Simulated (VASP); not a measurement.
# SiO2 in VASP: a series of runs

The runs below take SiO2 through relaxation of cell and atoms, single point, with LDA.

All numbers are computed with VASP 6.6.1; they aren't measurements. Logs are shortened: lines on timing, memory, paths and dates and some standing lists are left out, and cuts for length are marked.

**1. The cell of the first run**

It takes space group I4/mmm (No. 139, tetragonal). Conventional cell: a = 8.882 Å, b = 8.882 Å, c = 5.198 Å, α = 90.00°, β = 90.00°, γ = 90.00°. Within 2.1 Å of Si (site symmetry m2m) lie 4 O at 1.59 to 1.60 Å. O (site symmetry 2/m) has 2 Si at 1.59 Å within 2.1 Å. O (site symmetry m2m) has 2 Si at 1.60 Å within 2.1 Å.

**2. Relaxation of cell and atoms, LDA, target pressure 1 GPa, at which the enthalpy is minimised**

Contents of INCAR:

```
SYSTEM = SiO2
ALGO = Normal
EDIFF = 1E-6
EDIFFG = -0.008
ENCUT = 600
IBRION = 2
ISIF = 3
ISMEAR = 0
LASPH = .TRUE.
LCHARG = .FALSE.
LREAL = .FALSE.
LWAVE = .FALSE.
NELM = 100
NSW = 70
PREC = Accurate
PSTRESS = 10.0
SIGMA = 0.02
```

Contents of KPOINTS:

```
k-points
0
G
  6 6 6
  0 0 0
```

Contents of POSCAR:

```
SiO2
1.0
   -4.4407620157      4.4407620157      2.5988368756
    4.4407620157     -4.4407620157      2.5988368756
    4.4407620157      4.4407620157     -2.5988368756
Si O
4 8
Direct
    0.1769371919      0.1769371919      0.3538743837
    0.8230628081      0.1769371919      0.0000000000
    0.1769371919      0.8230628081      0.0000000000
    0.8230628081      0.8230628081      0.6461256163
    0.5000000000      0.5000000000      0.5000000000
    0.0000000000      0.5000000000      0.0000000000
    0.5000000000      0.0000000000      0.0000000000
    0.0000000000      0.0000000000      0.5000000000
    0.0000000000      0.2089418893      0.2089418893
    0.7910581107      0.0000000000      0.7910581107
    0.2089418893      0.0000000000      0.2089418893
    0.0000000000      0.7910581107      0.7910581107
```

Potentials or basis: VASP PAW LDA potentials, release 64 (Si, O).

Started as:

```
$ cat potpaw_LDA.64/Si/POTCAR potpaw_LDA.64/O/POTCAR > POTCAR
$ mpirun -np 1 vasp_std > vasp.out
```

OUTCAR:

```text
SYSTEM = SiO2
   EDIFF = 1E-6
   EDIFFG = -0.008
   ENCUT = 600
   IBRION = 2
   ISIF = 3
   ISMEAR = 0
   LASPH = .TRUE.
   LREAL = .FALSE.
   NELM = 100
   NSW = 70
   PREC = Accurate
   PSTRESS = 10.0

 ion  position               nearest neighbor table
   1  0.177  0.177  0.354-   5 1.59   8 1.59   9 1.60  11 1.60   2 3.14   3 3.14
   2  0.823  0.177  0.000-   6 1.59   7 1.59   9 1.60  10 1.60   1 3.14   4 3.14
   3  0.177  0.823  0.000-   6 1.59   7 1.59  11 1.60  12 1.60   1 3.14   4 3.14
   4  0.823  0.823  0.646-   5 1.59   8 1.59  10 1.60  12 1.60   2 3.14   3 3.14
   5  0.500  0.500  0.500-   1 1.59   4 1.59
   6  0.000  0.500  0.000-   2 1.59   3 1.59
   7  0.500  0.000  0.000-   2 1.59   3 1.59
   8  0.000  0.000  0.500-   1 1.59   4 1.59
   9  0.000  0.209  0.209-   1 1.60   2 1.60
  10  0.791  0.000  0.791-   4 1.60   2 1.60
  11  0.209  0.000  0.209-   1 1.60   3 1.60
  12  0.000  0.791  0.791-   4 1.60   3 1.60

  LATTYP: Found a body centered tetragonal cell.
 ALAT       =     8.8815240314
 C/A-ratio  =     0.5852231816

  Lattice vectors:

 A1 = (  -4.4407620157,   4.4407620157,   2.5988368756)
 A2 = (   4.4407620157,  -4.4407620157,   2.5988368756)
 A3 = (   4.4407620157,   4.4407620157,  -2.5988368756)

Analysis of symmetry for initial positions (statically):
=====================================================================
 Subroutine PRICEL returns:
 Original cell was already a primitive cell.

 Routine SETGRP: Setting up the symmetry group for a
 body centered tetragonal supercell.

 Subroutine GETGRP returns: Found 16 space group operations
 (whereof 16 operations were pure point group operations)
 out of a pool of 16 trial point group operations.

The static configuration has the point symmetry D_4h.

Analysis of symmetry for dynamics (positions and initial velocities):
=====================================================================
 Subroutine PRICEL returns:
 Original cell was already a primitive cell.

 Routine SETGRP: Setting up the symmetry group for a
 body centered tetragonal supercell.

 Subroutine GETGRP returns: Found 16 space group operations
 (whereof 16 operations were pure point group operations)
 out of a pool of 16 trial point group operations.

The dynamic configuration has the point symmetry D_4h.

 Subroutine INISYM returns: Found 16 space group operations
 (whereof 16 operations are pure point group operations),
 and found     1 'primitive' translations

[... 119 lines left out ...]
   NFREE  =      1    steps in history (QN), initial steepest desc. (CG)
   ISIF   =      3    stress and relaxation
   ISYM   =      2    0-nonsym 1-usesym 2-fastsym
   POTIM  = 0.5000    time-step for ionic-motion
   TEBEG  =    0.0;   TEEND  =   0.0 temperature during run
   PSTRESS=   10.0 pullay stress
   NELECT =      64.0000    total number of electrons
   NUPDOWN=      -1.0000    fix difference up-down
   EMIN   =  10.00;   EMAX   =-10.00  energy-range for DOS
   EFERMI =   0.00;   METHOD = LEGACY
   ISMEAR =     0;   SIGMA  =   0.02  broadening in eV -4-tet -1-fermi 0-gaus
   EFERMI_NEDOS =   21; number of points for ismear=-14 and -15
   IALGO  =     38    algorithm
   IMIX   =      4    mixing-type and parameters
     AMIX     =   0.40;   BMIX     =  1.00
     AMIX_MAG =   1.60;   BMIX_MAG =  1.00
  volume/ion in A,a.u.               =      17.08       115.28
  Fermi-wavevector in a.u.,A,eV,Ry     =   1.110581  2.098693 16.781285  1.233390
  Thomas-Fermi vector in A             =   2.247134
   LORBIT       =      0    0 simple, 1 ext, 2 COOP (PROOUT), +10 PAW based schemes
   GGA     = CA    functional components
   LHFCALC =     F    Hartree Fock is set to
   AEXX    =    0.0000 exact exchange contribution
   IVDW    =     0    specifies the selected vdW correction
   LEPSILON=     F    determine dielectric tensor
   LRPA    =     F    only Hartree local field effects (RPA)
 conjugate gradient relaxation of ions
 non-spin polarized calculation
 Gauss-broadening in eV      SIGMA  =   0.02
  energy-cutoff  :      600.00
  volume of cell :      205.00
 maximum number of plane-waves:      6875
   NGX = 27   NGY = 27   NGZ = 27

--------------------------------------- Ionic step        1  -------------------------------------------

 number of electron      64.0000002 magnetization

 Free energy of the ion-electron system (eV)
  ---------------------------------------------------
  ext. energy  EPLUGINS =         0.00000000
  ---------------------------------------------------
  free energy    TOTEN  =      -103.64091699 eV

  energy without entropy =     -103.64091699  energy(sigma->0) =     -103.64091699

------------------------ aborting loop because EDIFF is reached ----------------------------------------

  FORCE on cell =-STRESS in cart. coord.  units (eV):
  Direction    XX          YY          ZZ          XY          YZ          ZX
  --------------------------------------------------------------------------------------
  -------------------------------------------------------------------------------------
  Total        2.1935944      2.1935944      2.2186695      0.0000000      0.0000000      0.0000000
  in kB       17.1440292     17.1440292     17.3400040      0.0000000      0.0000000      0.0000000
  external PRESSURE =       7.2093541 kB  Pullay stress =      10.0000000 kB
[... 371 lines left out ...]
--------------------------------------- Ionic step        9  -------------------------------------------

 number of electron      64.0000007 magnetization

 Free energy of the ion-electron system (eV)
  ---------------------------------------------------
  ext. energy  EPLUGINS =         0.00000000
  ---------------------------------------------------
  free energy    TOTEN  =      -103.64893200 eV

  energy without entropy =     -103.64893200  energy(sigma->0) =     -103.64893200

 E-fermi :  -1.0832     XC(G=0):  -7.8585

 val. band max:       -1.2236050150   @ k =   0.0000   0.0000   0.0000
 cond. band min:       4.1261039059   @ k =   0.0000   0.0000   0.0000
 fundamental gap:      5.3497089209
 Fermi energy:        -1.0832287382

 k-point     1 :       0.0000    0.0000    0.0000
  band No.  band energies     occupation
      1     -20.5366      2.00000
      2     -19.6262      2.00000
      3     -19.0679      2.00000
      4     -19.0679      2.00000
      5     -18.4164      2.00000
      6     -18.3934      2.00000
[... 997 lines left out ...]
     38       8.1751      0.00000
     39       8.3042      0.00000

 [... further k-points ...]

------------------------ aborting loop because EDIFF is reached ----------------------------------------

  FORCE on cell =-STRESS in cart. coord.  units (eV):
  Direction    XX          YY          ZZ          XY          YZ          ZX
  --------------------------------------------------------------------------------------
  -------------------------------------------------------------------------------------
  Total        1.2502223      1.2502223      1.2406834      0.0000000      0.0000000      0.0000000
  in kB        9.7302461      9.7302461      9.6560073      0.0000000      0.0000000      0.0000000
  external PRESSURE =      -0.2945002 kB  Pullay stress =      10.0000000 kB
[... 31 lines left out ...]
  energy  without entropy=     -103.6489319963  energy(sigma->0) =     -103.64893200

  enthalpy is  TOTEN    =      -102.3640495372 eV   P V=        1.2848824592

 reached required accuracy - stopping structural energy minimisation
```

OSZICAR:

```text
N       E                     dE             d eps       ncg     rms          rms(c)
DAV:   1     0.507431518693E+03    0.50743E+03   -0.34685E+04  2340   0.164E+03
DAV:   2    -0.704020810141E+02   -0.57783E+03   -0.56279E+03  3040   0.358E+02
DAV:   3    -0.117401634164E+03   -0.47000E+02   -0.46834E+02  2746   0.113E+02
[... 67 lines left out ...]
DAV:   1    -0.103648945724E+03    0.97776E-04   -0.16611E-02  2340   0.752E-01    0.394E-02
DAV:   2    -0.103648945187E+03    0.53702E-06   -0.31731E-04  2753   0.102E-01    0.210E-02
DAV:   3    -0.103648934360E+03    0.10827E-04   -0.21338E-05  2798   0.335E-02    0.937E-03
DAV:   4    -0.103648932235E+03    0.21252E-05   -0.49251E-06  2651   0.139E-02    0.302E-03
DAV:   5    -0.103648931996E+03    0.23876E-06   -0.63324E-07  1611   0.534E-03
   9 F= -.10236405E+03 E0= -.10236405E+03  d E =-.203675E-03
```

CONTCAR:

```text
SiO2
   1.00000000000000
    -4.4435748800518367    4.4435748800518367    2.6064475224797463
     4.4435748800518367   -4.4435748800518367    2.6064475224797463
     4.4435748800518367    4.4435748800518367   -2.6064475224797463
  Si              O
     4     8
Direct
     0.1770975348582135    0.1770975348582135    0.3541950696164252
     0.8229024651417864    0.1770975348582135    0.0000000000000000
     0.1770975348582135    0.8229024651417864    1.0000000000000000
     0.8229024651417864    0.8229024651417864    0.6458049303835748
     0.5000000000000000    0.5000000000000000    0.5000000000000000
     0.0000000000000000    0.5000000000000000    1.0000000000000000
     0.5000000000000000    0.0000000000000000    1.0000000000000000
     0.0000000000000000    0.0000000000000000    0.5000000000000000
     0.0000000000000000    0.2095044467188396    0.2095044467188396
     0.7904955532811605    1.0000000000000000    0.7904955532811605
     0.2095044467188396    0.0000000000000000    0.2095044467188396
     1.0000000000000000    0.7904955532811605    0.7904955532811605

  0.00000000E+00  0.00000000E+00  0.00000000E+00
  0.00000000E+00  0.00000000E+00  0.00000000E+00
  0.00000000E+00  0.00000000E+00  0.00000000E+00
  0.00000000E+00  0.00000000E+00  0.00000000E+00
  0.00000000E+00  0.00000000E+00  0.00000000E+00
  0.00000000E+00  0.00000000E+00  0.00000000E+00
  0.00000000E+00  0.00000000E+00  0.00000000E+00
  0.00000000E+00  0.00000000E+00  0.00000000E+00
  0.00000000E+00  0.00000000E+00  0.00000000E+00
  0.00000000E+00  0.00000000E+00  0.00000000E+00
  0.00000000E+00  0.00000000E+00  0.00000000E+00
  0.00000000E+00  0.00000000E+00  0.00000000E+00
```

It took 30 min on 1 thread of Intel Xeon Platinum 8259CL at 2.50GHz (Skylake/Cascade Lake), shared host; peak memory 0.44 GiB.

What came out:

* Free energy: -103.6489 eV
* Relaxed volume: 17.16 Å³/atom
* Relaxed cell: a = 6.803 Å, b = 6.803 Å, c = 6.803 Å, α = 98.44°, β = 98.44°, γ = 134.95°
* Space group after relaxing (to 0.1 Å): I4/mmm (No. 139)
* Energy change on relaxing (the run minimises the enthalpy): -0.7 meV/atom
* Ionic steps: 9
* Pressure after relaxing: 1.0 GPa
* Largest force after relaxing: 0.004 eV/Å
* Band gap on the k mesh: 5.35 eV

Forces in eV/Å, atoms in the order of the input:
```
Si   0.003  0.003  0.000
Si   0.003 -0.003  0.000
Si  -0.003  0.003  0.000
Si  -0.003 -0.003  0.000
O    0.000  0.000  0.000
O    0.000  0.000  0.000
O    0.000  0.000  0.000
O    0.000  0.000  0.000
O   -0.002  0.000  0.000
O    0.000  0.002  0.000
O    0.000 -0.002  0.000
O    0.002  0.000  0.000
```

Step by step:
| step | energy change (eV) | largest force (eV/Å) | pressure (GPa) | volume (Å³) |
| --- | --- | --- | --- | --- |
| 1 | 0.0000 | 0.0614 | 1.72 | 205.00 |
| 2 | -0.0121 | 0.0727 | -0.03 | 207.29 |
| 3 | -0.0083 | 0.0195 | 0.98 | 205.95 |
| 4 | -0.0082 | 0.0202 | 1.00 | 205.93 |
| 5 | -0.0083 | 0.0451 | 0.98 | 205.94 |
| 6 | -0.0083 | 0.0356 | 0.98 | 205.94 |
| 7 | -0.0083 | 0.0299 | 0.98 | 205.92 |
| 8 | -0.0081 | 0.0119 | 0.97 | 205.88 |
| 9 | -0.0080 | 0.0038 | 0.97 | 205.86 |

Final structure:
```
Si O
1.0
    -4.44357    4.44357    2.60645
     4.44357   -4.44357    2.60645
     4.44357    4.44357   -2.60645
Si O
4 8
Direct
  0.17710 0.17710 0.35419
  0.82290 0.17710 0.00000
  0.17710 0.82290 0.00000
  0.82290 0.82290 0.64580
  0.50000 0.50000 0.50000
  0.00000 0.50000 0.00000
  0.50000 0.00000 0.00000
  0.00000 0.00000 0.50000
  0.00000 0.20950 0.20950
  0.79050 0.00000 0.79050
  0.20950 0.00000 0.20950
  0.00000 0.79050 0.79050
```

Levels at points of the mesh, in eV from the valence-band top:
```tsv
k point	band 28	band 29	band 30	band 31	band 32	band 33	band 34	band 35	band 36	band 37
(0.00, 0.00, 0.00)	-1.41	-0.88	-0.72	-0.02	0.00	5.35	8.24	8.47	8.99	9.03
(0.50, 0.00, 0.00)	-1.18	-1.14	-0.80	-0.60	-0.26	7.58	7.62	8.55	8.93	9.21
(0.50, 0.50, 0.00)	-0.78	-0.47	-0.41	-0.40	-0.26	6.47	6.89	8.58	8.78	9.48
(0.50, 0.50, 0.50)	-1.06	-1.06	-0.19	0.00	0.00	7.44	7.63	7.63	7.98	8.52
```

Caveat: the cell is relaxed towards a set pressure, so the run minimises the enthalpy, not the energy. A k mesh can miss the band edges.

**3. Single point, LDA (biaxial strain in the a-b plane: -1.0 %)**

Contents of INCAR:

```
SYSTEM = SiO2
ALGO = Normal ; EDIFF = 1E-6
ENCUT = 520 ; GGA = CA
ISIF = 2 ; ISMEAR = 0
LASPH = .TRUE. ; LCHARG = .FALSE.
LREAL = .FALSE. ; LWAVE = .FALSE.
NBANDS = 44 ; NELM = 80
PREC = Accurate ; SIGMA = 0.02
```

KPOINTS is that of step 2.

Contents of POSCAR:

```
SiO2
1.0
   -4.4107763928      4.4107763928      2.5812885984
    4.4107763928     -4.4107763928      2.5812885984
    4.4820616679      4.4820616679     -2.5812885984
Si O
4 8
Direct
    0.1769371916      0.1769371916      0.3538743832
    0.8230628084      0.1769371916      0.0000000000
    0.1769371916      0.8230628084      0.0000000000
    0.8230628084      0.8230628084      0.6461256168
    0.5000000000      0.5000000000      0.5000000000
    0.0000000000      0.5000000000      0.0000000000
    0.5000000000      0.0000000000      0.0000000000
    0.0000000000      0.0000000000      0.5000000000
    0.0000000000      0.2089418888      0.2089418888
    0.7910581112      0.0000000000      0.7910581112
    0.2089418888      0.0000000000      0.2089418888
    0.0000000000      0.7910581112      0.7910581112
```

Potentials or basis: VASP PAW LDA potentials, release 64 (Si, O).

Started as:

```
$ cat potpaw_LDA.64/Si/POTCAR potpaw_LDA.64/O/POTCAR > POTCAR
$ mpirun -np 1 vasp_std > vasp.out
```

It took 8.7 min on 1 thread of Intel Xeon Platinum 8559C (Emerald Rapids), shared host; peak memory 0.46 GiB.

The run converged. Its results:

```
Free energy            : -103.5739 eV
Pressure               : 2.7 GPa
Largest force          : 0.598 eV/Å
Band gap on the k mesh : 5.34 eV (least direct gap 5.37 eV)
```

Forces on the atoms (eV/Å):
```
Si   0.020  0.020  0.000
Si  -0.423  0.423  0.000
Si   0.423 -0.423  0.000
Si  -0.020 -0.020  0.000
O    0.000  0.000  0.000
O    0.000  0.000  0.000
O    0.000  0.000  0.000
O    0.000  0.000  0.000
O    0.033 -0.321  0.000
O    0.321 -0.033  0.000
O   -0.321  0.033  0.000
O   -0.033  0.321  0.000
```

Stress tensor (GPa, compression positive):
```
 1.97 -0.97  0.00
-0.97  1.97  0.00
 0.00  0.00  4.01
```

Levels at points of the mesh, in eV from the valence-band top:
| k point | band 28 | band 29 | band 30 | band 31 | band 32 | band 33 | band 34 | band 35 | band 36 | band 37 |
| --- | --- | --- | --- | --- | --- | --- | --- | --- | --- | --- |
| (0.00, 0.00, 0.00) | -1.39 | -0.87 | -0.73 | -0.03 | -0.03 | 5.34 | 8.23 | 8.58 | 9.06 | 9.11 |
| (0.50, 0.00, 0.00) | -1.21 | -1.19 | -0.84 | -0.64 | -0.27 | 7.58 | 7.65 | 8.55 | 8.96 | 9.22 |
| (0.50, 0.50, 0.00) | -0.85 | -0.49 | -0.41 | -0.36 | -0.32 | 6.46 | 6.91 | 8.67 | 8.85 | 9.50 |
| (0.00, 0.00, 0.50) | -0.78 | -0.51 | -0.47 | -0.41 | -0.23 | 6.45 | 6.87 | 8.68 | 8.77 | 9.51 |
| (0.50, 0.50, 0.50) | -1.10 | -1.08 | -0.20 | -0.04 | 0.00 | 7.41 | 7.67 | 7.68 | 7.94 | 8.51 |

Caveat: the cell differs from its parent crystal (biaxial strain in the a-b plane: -1.0 %).
